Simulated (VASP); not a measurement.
# Cr (Im-3m) in VASP: single point with PBEsol

Aim: the single point of Cr with PBEsol.

Everything below comes from runs of VASP 6.6.1. Logs are shortened: lines on timing, memory, paths and dates and some standing lists are left out, and cuts for length are marked.

### 1 The cell of the first run

Symmetry: Im-3m, No. 229, cubic system. The conventional cell has a = 2.691 Å, b = 2.691 Å, c = 2.691 Å, α = 90.00°, β = 90.00°, γ = 90.00°. Cr (site symmetry m-3m) has 14 Cr at 2.33 to 2.69 Å within 3.1 Å.

### 2 Single point, PBEsol

Input file INCAR:

```
SYSTEM = Cr
  PREC = Accurate
  ENCUT = 520
  EDIFF = 1E-6
  ISMEAR = 0
  SIGMA = 0.1
  LREAL = .FALSE.
  LASPH = .TRUE.
  NELM = 100
  ALGO = Fast
  ISIF = 2
  LWAVE = .FALSE.
  LCHARG = .FALSE.
  GGA = PS
  NBANDS = 19
```

Input file KPOINTS:

```
Automatic mesh
0
G
  38 38 38
  0 0 0
```

Input file POSCAR:

```
Cr
1.0
    2.6912098138      0.0000000000      0.0000000000
    0.0000000000      2.6912098138      0.0000000000
    0.0000000000      0.0000000000      2.6912098138
Cr
2
Direct
    0.0000000000      0.0000000000      0.0000000000
    0.5000000000      0.5000000000      0.5000000000
```

Potentials or basis: VASP PAW PBE potentials, release 64 (Cr_pv).

The run is started by

```bash
$ cat potpaw_PBE.64/Cr_pv/POTCAR > POTCAR
$ mpirun -np 1 vasp_std > vasp.out
```

OUTCAR:

```text
SYSTEM = Cr
   PREC = Accurate
   ENCUT = 520
   EDIFF = 1E-6
   ISMEAR = 0
   LREAL = .FALSE.
   LASPH = .TRUE.
   NELM = 100
   ISIF = 2
   GGA = PS

 ion  position               nearest neighbor table
   1  0.000  0.000  0.000-   2 2.33   2 2.33   2 2.33   2 2.33   2 2.33   2 2.33   2 2.33   2 2.33

   2  0.500  0.500  0.500-   1 2.33   1 2.33   1 2.33   1 2.33   1 2.33   1 2.33   1 2.33   1 2.33

  LATTYP: Found a simple cubic cell.
 ALAT       =     2.6912098138

  Lattice vectors:

 A1 = (   2.6912098138,   0.0000000000,   0.0000000000)
 A2 = (   0.0000000000,   2.6912098138,   0.0000000000)
 A3 = (   0.0000000000,   0.0000000000,   2.6912098138)

Analysis of symmetry for initial positions (statically):
=====================================================================
 Subroutine PRICEL returns following result:

  LATTYP: Found a body centered cubic cell.
 ALAT       =     2.6912098138

  Lattice vectors:

 A1 = (   1.3456049069,   1.3456049069,  -1.3456049069)
 A2 = (  -1.3456049069,   1.3456049069,   1.3456049069)
 A3 = (   1.3456049069,  -1.3456049069,   1.3456049069)

   2 primitive cells build up your supercell.

 Routine SETGRP: Setting up the symmetry group for a
 simple cubic supercell.

 Subroutine GETGRP returns: Found 48 space group operations
 (whereof 48 operations were pure point group operations)
 out of a pool of 48 trial point group operations.

The static configuration has the point symmetry O_h .

Analysis of symmetry for dynamics (positions and initial velocities):
=====================================================================
 Subroutine PRICEL returns following result:

  LATTYP: Found a body centered cubic cell.
 ALAT       =     2.6912098138

  Lattice vectors:

 A1 = (   1.3456049069,   1.3456049069,  -1.3456049069)
 A2 = (  -1.3456049069,   1.3456049069,   1.3456049069)
 A3 = (   1.3456049069,  -1.3456049069,   1.3456049069)

   2 primitive cells build up your supercell.

 Routine SETGRP: Setting up the symmetry group for a
 simple cubic supercell.

 Subroutine GETGRP returns: Found 48 space group operations
 (whereof 48 operations were pure point group operations)
 out of a pool of 48 trial point group operations.

The dynamic configuration has the point symmetry O_h .

 Subroutine INISYM returns: Found 48 space group operations
 (whereof 48 operations are pure point group operations),
 and found     2 'primitive' translations

----------------------------------------------------------------------------------------

                                     Primitive cell

  volume of cell :       9.7457

  direct lattice vectors                    reciprocal lattice vectors
     1.345604907  1.345604907 -1.345604907     0.371580096  0.371580096  0.000000000
    -1.345604907  1.345604907  1.345604907    -0.000000000  0.371580096  0.371580096
     1.345604907 -1.345604907  1.345604907     0.371580096  0.000000000  0.371580096

  length of vectors
     2.330656066  2.330656066  2.330656066     0.525493611  0.525493611  0.525493611

  position of ions in fractional coordinates (direct lattice)
     0.000000000  0.000000000  0.000000000

  ion indices of the primitive-cell ions
   primitive index   ion index
                 1           1

----------------------------------------------------------------------------------------

 KPOINTS: Automatic mesh

Automatic generation of k-mesh.
 Grid dimensions read from file:
 generate k-points for:   38   38   38

 Generating k-lattice:

  Cartesian coordinates                     Fractional coordinates (reciprocal lattice)
     0.009778424  0.000000000  0.000000000     0.026315789  0.000000000  0.000000000
     0.000000000  0.009778424  0.000000000     0.000000000  0.026315789  0.000000000
     0.000000000  0.000000000  0.009778424     0.000000000  0.000000000  0.026315789

  Length of vectors
     0.009778424  0.009778424  0.009778424

  Shift w.r.t. Gamma in fractional coordinates (k-lattice)
     0.000000000  0.000000000  0.000000000

 Subroutine IBZKPT returns following result:
 ===========================================

 Found   1540 irreducible k-points:

 Following reciprocal coordinates:
            Coordinates               Weight
  0.000000  0.000000  0.000000      1.000000
  0.026316  0.000000  0.000000      6.000000
  0.052632  0.000000  0.000000      6.000000
  0.078947  0.000000  0.000000      6.000000
  0.105263  0.000000  0.000000      6.000000
  0.131579  0.000000  0.000000      6.000000
[... 16 lines left out ...]
  0.078947  0.026316  0.000000     24.000000
  0.105263  0.026316  0.000000     24.000000
 [... further k-points ...]
   k-points           NKPTS =   1540   k-points in BZ     NKDIM =   1540   number of bands    NBANDS=     19
   number of dos      NEDOS =    301   number of ions     NIONS =      2
   total plane-waves  NPLWV =   8000
   dimension x,y,z NGX =    20 NGY =   20 NGZ =   20
   dimension x,y,z NGXF=    40 NGYF=   40 NGZF=   40
   ions per type =               2
   NGX,Y,Z   is equivalent  to a cutoff of  12.35, 12.35, 12.35 a.u.
   NGXF,Y,Z  is equivalent  to a cutoff of  24.71, 24.71, 24.71 a.u.
 SYSTEM =  Cr
   PREC   = accura    normal or accurate (medium, high low for compatibility)
   ISTART =      0    job   : 0-new  1-cont  2-samecut
   ICHARG =      2    charge: 1-file 2-atom 10-const
   ISPIN  =      1    spin polarized calculation?
   LNONCOLLINEAR =      F non collinear calculations
   LSORBIT =      F    spin-orbit coupling
   LASPH  =      T    aspherical Exc in radial PAW
   ENCUT  =  520.0 eV  38.22 Ry    6.18 a.u.   5.00  5.00  5.00*2*pi/ulx,y,z
   NELM   =    100;   NELMIN=  2; NELMDL= -5     # of ELM steps
   EDIFF  = 0.1E-05   stopping-criterion for ELM
   LREAL  =      F    real-space projection
   EDIFFG = 0.1E-04   stopping-criterion for IOM
   NSW    =      0    number of steps for IOM
   IBRION =     -1    ionic relax: 0-MD 1-quasi-New 2-CG
   NFREE  =      0    steps in history (QN), initial steepest desc. (CG)
   ISIF   =      2    stress and relaxation
   ISYM   =      2    0-nonsym 1-usesym 2-fastsym
   POTIM  = 0.5000    time-step for ionic-motion
   TEBEG  =    0.0;   TEEND  =   0.0 temperature during run
   PSTRESS=    0.0 pullay stress
   NELECT =      24.0000    total number of electrons
   NUPDOWN=      -1.0000    fix difference up-down
   EMIN   =  10.00;   EMAX   =-10.00  energy-range for DOS
   EFERMI =   0.00;   METHOD = LEGACY
   ISMEAR =     0;   SIGMA  =   0.10  broadening in eV -4-tet -1-fermi 0-gaus
   EFERMI_NEDOS =   21; number of points for ismear=-14 and -15
   IALGO  =     68    algorithm
   IMIX   =      4    mixing-type and parameters
     AMIX     =   0.40;   BMIX     =  1.00
     AMIX_MAG =   1.60;   BMIX_MAG =  1.00
  volume/ion in A,a.u.               =       9.75        65.77
  Fermi-wavevector in a.u.,A,eV,Ry     =   1.754679  3.315863 41.890957  3.078899
  Thomas-Fermi vector in A             =   2.824573
   LORBIT       =      0    0 simple, 1 ext, 2 COOP (PROOUT), +10 PAW based schemes
   GGA     = PS    functional components
   LHFCALC =     F    Hartree Fock is set to
   AEXX    =    0.0000 exact exchange contribution
   IVDW    =     0    specifies the selected vdW correction
   LEPSILON=     F    determine dielectric tensor
   LRPA    =     F    only Hartree local field effects (RPA)
 non-spin polarized calculation
 RMM-DIIS sequential band-by-band and
 Gauss-broadening in eV      SIGMA  =   0.10
  energy-cutoff  :      520.00
  volume of cell :       19.49
 maximum number of plane-waves:       552
   NGX = 11   NGY = 11   NGZ = 11

 number of electron      23.9999986 magnetization

 Free energy of the ion-electron system (eV)
  ---------------------------------------------------
  ext. energy  EPLUGINS =         0.00000000
  ---------------------------------------------------
  free energy    TOTEN  =       -20.10659821 eV

  energy without entropy =      -20.10040167  energy(sigma->0) =      -20.10349994

 E-fermi :  13.4744     XC(G=0): -14.8616

 val. band max:       13.4736883796   @ k =   0.3421   0.1053   0.0789
 cond. band min:      13.4751709577   @ k =   0.3158   0.0789   0.0789
 fundamental gap:      0.0014825781
 Fermi energy:        13.4743811419

 k-point     1 :       0.0000    0.0000    0.0000
  band No.  band energies     occupation
      1     -29.9140      2.00000
      2     -29.9140      2.00000
      3     -29.9140      2.00000
      4     -28.8668      2.00000
      5     -28.8668      2.00000
      6     -28.8668      2.00000
[... 11 lines left out ...]
     18      20.6559      0.00000
     19      25.4852      0.00000

 k-point     2 :       0.0263    0.0000    0.0000
  band No.  band energies     occupation
      1     -29.9144      2.00000
      2     -29.9121      2.00000
      3     -29.9121      2.00000
      4     -28.8709      2.00000
      5     -28.8685      2.00000
      6     -28.8685      2.00000
[... 11 lines left out ...]
     18      20.6558      0.00000
     19      20.6573      0.00000

 k-point     3 :       0.0526    0.0000    0.0000
  band No.  band energies     occupation
      1     -29.9154      2.00000
      2     -29.9065      2.00000
      3     -29.9065      2.00000
      4     -28.8832      2.00000
      5     -28.8735      2.00000
      6     -28.8735      2.00000
[... 11 lines left out ...]
     18      20.6558      0.00000
     19      20.6561      0.00000

 k-point     4 :       0.0789    0.0000    0.0000
  band No.  band energies     occupation
      1     -29.9171      2.00000
      2     -29.8971      2.00000
      3     -29.8971      2.00000
      4     -28.9033      2.00000
      5     -28.8818      2.00000
      6     -28.8818      2.00000
[... 407 lines left out ...]
     18      20.6559      0.00000
     19      25.4273      0.00000

 k-point    23 :       0.0789    0.0263    0.0000
  band No.  band energies     occupation
      1     -29.9241      2.00000
      2     -29.8953      2.00000
      3     -29.8887      2.00000
      4     -28.9147      2.00000
      5     -28.8834      2.00000
      6     -28.8761      2.00000
[... 11 lines left out ...]
     18      20.6558      0.00000
     19      25.0711      0.00000

 k-point    24 :       0.1053    0.0263    0.0000
  band No.  band energies     occupation
      1     -29.9270      2.00000
      2     -29.8823      2.00000
      3     -29.8749      2.00000
      4     -28.9433      2.00000
      5     -28.8950      2.00000
      6     -28.8867      2.00000
[... 11 lines left out ...]
     18      20.6556      0.00000
     19      24.5877      0.00000

 [... further k-points ...]
[... 5 lines left out ...]
  --------------------------------------------------------------------------------------
  -------------------------------------------------------------------------------------
  Total        6.0316277      6.0316277      6.0316277      0.0000000      0.0000000     -0.0000000
  in kB      495.7953386    495.7953386    495.7953386      0.0000000      0.0000000     -0.0000000
  external PRESSURE =     495.7953386 kB  Pullay stress =       0.0000000 kB

 VOLUME and BASIS-vectors are now :
 -----------------------------------------------------------------------------
  energy-cutoff  :      520.00
  volume of cell :       19.49
      direct lattice vectors                 reciprocal lattice vectors
     2.691209814  0.000000000  0.000000000     0.371580096  0.000000000  0.000000000
     0.000000000  2.691209814  0.000000000     0.000000000  0.371580096  0.000000000
     0.000000000  0.000000000  2.691209814     0.000000000  0.000000000  0.371580096

 POSITION                                       TOTAL-FORCE (eV/Angst)
 -----------------------------------------------------------------------------------
      0.00000      0.00000      0.00000        -0.000000      0.000000     -0.000000
      1.34560      1.34560      1.34560         0.000000     -0.000000      0.000000
 -----------------------------------------------------------------------------------
    total drift:                               -0.000000      0.000000      0.000000

  FREE ENERGIE OF THE ION-ELECTRON SYSTEM (eV)
  ---------------------------------------------------
  free  energy   TOTEN  =       -20.1065982108 eV

  energy  without entropy=      -20.1004016716  energy(sigma->0) =      -20.10349994
```

Run time: 13 min. Hardware: 1 thread of AMD EPYC, shared host; peak memory 0.49 GiB.

Results:

* Free energy: -20.1066 eV
* Pressure: 49.6 GPa
* Band gap on the k mesh: zero (band 12 reaches 14.87 eV, above the bottom of band 13 at 12.90 eV)

Caveat: the PAW data sets were made with another functional, which shifts forces and pressure a little; the run has no spin polarisation. Spin polarisation is off, so any magnetic state and its effect on volume and gap are missing.
